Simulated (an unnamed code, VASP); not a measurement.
# LiMg2: VASP beside the unnamed code

INCAR

```
  PREC = Accurate
  ENCUT = 600
  EDIFF = 1E-6
  ISMEAR = 0
  SIGMA = 0.1
  LREAL = F
  LASPH = T
  NELM = 100
  ALGO = Normal
  ISIF = 3
  LWAVE = F
  LCHARG = F
  GGA = CA
  IBRION = 2
  NSW = 70
  EDIFFG = -0.005
```

KPOINTS

```
regular mesh
0
Gamma
  9 9 9
```

The input POSCAR:

```
LiMg2
1.0
    2.7336962420      1.5783002612      5.0381449162
   -2.7336962420      1.5783002612      5.0381449162
    0.0000000000     -3.1566005224      5.0381449162
Li Mg
2 4
Direct
    0.8333802494      0.8333802494      0.8333802494
    0.1666197506      0.1666197506      0.1666197506
    0.3301407178      0.0000000000      0.6698592822
    0.0000000000      0.6698592822      0.3301407178
    0.5000000000      0.5000000000      0.5000000000
    0.6698592822      0.3301407178      0.0000000000
```

Input for the unnamed code:

```yaml
crystal:
  lattice:
    - [2.733696242, 1.5783002612, 5.0381449162]
    - [-2.733696242, 1.5783002612, 5.0381449162]
    - [0.0, -3.1566005224, 5.0381449162]
  atoms:
    - { symbol: Li, position: [0.8333802494, 0.8333802494, 0.8333802494] }
    - { symbol: Li, position: [0.1666197506, 0.1666197506, 0.1666197506] }
    - { symbol: Mg, position: [0.3301407178, 0.0, 0.6698592822] }
    - { symbol: Mg, position: [0.0, 0.6698592822, 0.3301407178] }
    - { symbol: Mg, position: [0.5, 0.5, 0.5] }
    - { symbol: Mg, position: [0.6698592822, 0.3301407178, 0.0] }
basis:
  ecutwfc: 420
kpoints:
  mp_grid: { grid: [9, 9, 9] }
hamiltonian:
  xc: lda
scf:
  occupations: { method: gaussian, width: 0.1 }
output:
  forces: true
  stress: true
  eigenvalues: true
relax:
  adjacent_minimum: "off"
  f_tol: 0.005
  max_steps: 50
  cell: { stress_tol: 0.05 }
```

Alike in both runs: task relaxation of cell and atoms; functional LDA; k mesh 9 × 9 × 9; occupations gaussian, width 0.1 eV; no spin polarisation.

|  | VASP | unnamed code |
| --- | --- | --- |
| version | VASP 6.6.1 | unnamed code |
| potentials or method | VASP PAW LDA potentials, release 64 (Li_sv, Mg) | scalar-relativistic, plane waves, PAW |
| plane-wave cutoff (eV) | 600 | 420 |
| valence electrons in the cell | 14 | 46 |

```tsv
	VASP	unnamed code	unnamed code less VASP
gap on the k mesh at the Fermi level, each at its own relaxed structure (eV)	none	none	-
relaxed volume (Å³/atom)	20.21	20.39	+0.180
relaxed length of the cell vector where the two differ most in proportion (Å)	5.802	5.819	+0.0169
```

LDA's correlation is that of Perdew and Zunger in VASP and of Perdew and Wang (1992) in the unnamed code. A gap of «none» marks a metal or a gap that the smearing closes. VASP's potentials hold 14 valence electrons a cell and the unnamed code's 46, so a difference there can come from the potentials and not from the codes.

Noted on VASP's run: the cutoff is under 1.25 times that of the potentials, so the pressure is a little rough.

Time and hardware:

- unnamed code: 107 s of wall time on 1 thread of an Arm Neoverse V2, started by `dft run input.yaml --threads 1 --pin off --max-ram 2560MiB --backend cpu --events-out ev --progress --plain --runs-dir out`.

Each time is that of a single run on a host shared with other jobs, which can slow it. The unnamed code's time covers its whole relaxation, of 4 steps. The unnamed code was a development build. These times show the scale of the cost.
